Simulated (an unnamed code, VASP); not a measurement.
# Ga3Se in VASP and in the unnamed code

```
CELL_PARAMETERS angstrom
4.43876 0.00000 0.00000
0.00000 4.43876 0.00000
0.00000 0.00000 4.43876
ATOMIC_POSITIONS crystal
Ga 0.50000 0.00000 0.00000
Ga 0.00000 0.50000 0.00000
Ga 0.00000 0.00000 0.50000
Se 0.50000 0.50000 0.50000
```

Alike in both runs: functional PBE; k mesh 4 × 4 × 4; occupations gaussian, width 0.1 eV; no spin polarisation.

The unnamed code relaxed the structure, and its values are those at the end. VASP's run is a single point on that final structure, the one shown.

|  | VASP | unnamed code |
| --- | --- | --- |
| version | VASP 6.6.1 | unnamed code |
| potentials or method | VASP PAW PBE potentials, release 64 (Ga_d, Se) | scalar-relativistic, plane waves, PAW |
| plane-wave cutoff (eV) | 520 | 420 |
| valence electrons in the cell | 45 | 55 |

```csv
,VASP,unnamed code,unnamed code less VASP
gap on the k mesh at the Fermi level (eV),none,none,-
pressure (GPa),-0.3,-0.3,-0.05
```

A gap of «none» marks a metal or a gap that the smearing closes. With one functional, cell and mesh, what is left measures potentials, basis and numerics. VASP's potentials hold 45 valence electrons a cell and the unnamed code's 55, so a difference there can come from the potentials and not from the codes.

How long it took:

- unnamed code: 4.2 s of wall time on 1 thread of an Intel Xeon 6975P-C (Granite Rapids), started by `dft run input.yaml --threads 1 --pin off --max-ram 2560MiB --backend cpu --events-out ev --progress --plain --runs-dir out`.

Each time is that of a single run on a shared host, so it is rough. The unnamed code's time covers its whole relaxation, of 3 steps. The unnamed code was a development build. These times show the scale of the cost.
